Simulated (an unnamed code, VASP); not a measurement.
## Two plane-wave programs on ZrS2

Contents of INCAR:

```
PREC = Accurate
ENCUT = 400
EDIFF = 1E-6
ISMEAR = 0
SIGMA = 0.04
LREAL = F
LASPH = T
NELM = 120
ALGO = Normal
ISIF = 2
LWAVE = F
LCHARG = F
LDIPOL = T
IDIPOL = 3
DIPOL = 0.5 0.5 0.377
GGA = CA
NBANDS = 19
GGA_COMPAT = F
NELMDL = -8
```

Contents of KPOINTS:

```
regular mesh
0
Gamma
  12 12 1
```

Contents of POSCAR:

```
ZrS2
1.0
    3.6575606619      0.0000000000      0.0000000000
   -1.8287803309      3.1675404491      0.0000000000
    0.0000000000      0.0000000000     24.0600000000
S Zr
2 1
Direct
    0.3333333333      0.6666666667      0.3178168870
    0.6666666667      0.3333333333      0.4358342108
    0.0000000000      0.0000000000      0.3765758894
```

Input for the unnamed code:

```yaml
crystal:
  lattice:
    - [3.6575606619, 0.0, 0.0]
    - [-1.8287803309, 3.1675404491, 0.0]
    - [0.0, 0.0, 24.06]
  atoms:
    - { symbol: S, position: [0.3333333333, 0.6666666667, 0.317816887] }
    - { symbol: Zr, position: [0.0, 0.0, 0.3765758894] }
    - { symbol: S, position: [0.6666666667, 0.3333333333, 0.4358342108] }
basis:
  ecutwfc: 420
kpoints:
  mp_grid: { grid: [12, 12, 1] }
hamiltonian:
  xc: lda
  pseudopotentials: { kind: paw, paw: { folder: soft_1 } }
scf:
  occupations: { method: gaussian, width: 0.04 }
  n_extra_bands: 7
  max_iter: 160
output:
  forces: true
  eigenvalues: true
  write_density: true
  write_potential: true
  elf: true
  volumetric_format: npy
efield:
  axis: 3
  dipole_correction: true
```

Alike in both runs: task single point; functional LDA; k mesh 12 × 12 × 1; occupations gaussian, width 0.04 eV; no spin polarisation.

```csv
,VASP,unnamed code
version,VASP 6.6.1,unnamed code
potentials or method,"VASP PAW LDA potentials, release 64 (S, Zr_sv), cutoff 400 eV","scalar-relativistic, plane waves, PAW"
valence electrons in the cell,24,24
```

```tsv
	VASP	unnamed code	unnamed code less VASP
gap on the k mesh at the Fermi level (eV)	1.12	1.12	+0.006
least direct gap on the mesh (eV)	1.58	1.58	+0.002
rms of the force components (eV/Å)	0.040	0.044	+0.0034
```

The unnamed code warns that its potentials were made for another functional, while VASP's fit it. LDA's correlation is that of Perdew and Zunger in VASP and of Perdew and Wang (1992) in the unnamed code. The unnamed code's warnings: xc potential rough in thin density.

How long it took:

|  | unnamed code | VASP |
| --- | --- | --- |
| wall time | 8.2 s | not given |
| run on | 2 threads | 1 core |
| processor | Intel Xeon Platinum 8259CL (Skylake/Cascade Lake) | Intel Xeon 8259CL |
| launch command | `dft run input.yaml --threads 2 --pin off --max-ram 5120MiB --backend cpu --events-out ev --progress --plain --runs-dir out` | `mpirun -np 1 vasp_std > vasp.out` |

Each time is that of a single run on a host shared with other jobs, which can slow it. A time includes anything else that the run computed. The unnamed code was a development build.
